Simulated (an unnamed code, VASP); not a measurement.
This is a calculation of AlNi for VASP 6.6.1.

INCAR

```
PREC     = Accurate       # precision mode
ENCUT    = 520            # plane-wave cutoff, eV
EDIFF    = 1E-6           # SCF threshold, eV
ISMEAR   = -1             # smearing method
SIGMA    = 0.05           # smearing width, eV
LREAL    = F              # projectors in reciprocal space
LASPH    = T              # aspherical terms in the spheres
NELM     = 150            # most SCF steps
ALGO     = Normal         # electronic algorithm
ISIF     = 2              # what is computed and relaxed
LWAVE    = F              # write WAVECAR
LCHARG   = F              # write CHGCAR
ISPIN    = 2              # spin polarisation
MAGMOM   = 1 0            # initial moments
LORBIT   = 11             # projections on sites
LMAXMIX  = 4              # l up to which the mixer works
GGA      = PS             # functional
NBANDS   = 18             # bands
```

Contents of KPOINTS:

```
regular mesh
0
Gamma
  10 10 9
```

The input POSCAR:

```
AlNi
1.0
    1.9256822388     -1.9400810963      0.0000000000
    1.9256822388      1.9400810963      0.0000000000
    0.0000000000      0.0000000000      3.0786278706
Ni Al
1 1
Direct
    0.5000000000      0.5000000000      0.5000000000
    0.0000000000      0.0000000000      0.0000000000
```

Potentials or basis: VASP PAW PBE potentials, release 64 (Ni, Al).

The run is started by

```console
$ cat potpaw_PBE.64/Ni/POTCAR potpaw_PBE.64/Al/POTCAR > POTCAR
$ mpirun -np 1 vasp_std > vasp.out
```

Problem. Translate it to the unnamed code. Potentials there: all-electron LAPW, scalar-relativistic.

Solution. As run (the cutoff follows the program's own potentials):

File input.yaml:

```yaml
crystal:
  lattice:
    - [1.9256822388, -1.9400810963, 0.0]
    - [1.9256822388, 1.9400810963, 0.0]
    - [0.0, 0.0, 3.0786278706]
  atoms:
    - { symbol: Ni, position: [0.5, 0.5, 0.5], spin: 1.0 }
    - { symbol: Al, position: [0.0, 0.0, 0.0] }
kpoints:
  mp_grid: { grid: [10, 10, 9] }
scf:
  occupations: { method: fermi_dirac, width: 0.05 }
hamiltonian:
  xc: pbesol
  pseudopotentials: { kind: all_electron, lapw: { basis_error: 0.0005 } }
magnetization:
  spin_polarized: true
output:
  forces: true
  stress: true
  eigenvalues: true
```

Potentials or basis: all-electron LAPW, scalar-relativistic.

Command:

```console
$ dft run input.yaml --threads 2 --pin off --max-ram 6144MiB --backend cpu --events-out ev --progress --plain --runs-dir out
```

Both were run:

|  | VASP | unnamed code | unnamed code less VASP |
| --- | --- | --- | --- |
| gap on the k mesh at the Fermi level (eV) | none | none | - |
| pressure (GPa) | 4.3 | 4.1 | -0.24 |
| traceless stress, the component that is largest in VASP (GPa) | -5.12 | -4.96 | +0.167 |
| net moment per atom (μB) | 0.00 | 0.00 | 0.000 |

VASP's potentials were made for PBE, not for PBEsol. A gap of «none» marks a metal or a gap that the smearing closes. The unnamed code ran all-electron here, and VASP with PAW potentials.

Time and hardware:

- unnamed code: 24 s of wall time on 2 threads of an AMD EPYC 7R43 (Zen 3), started by `dft run input.yaml --threads 2 --pin off --max-ram 6144MiB --backend cpu --events-out ev --progress --plain --runs-dir out`.

Each time is that of a single run on a shared host, so it is rough. A run may also have computed things that aren't shown. The unnamed code was a development build.
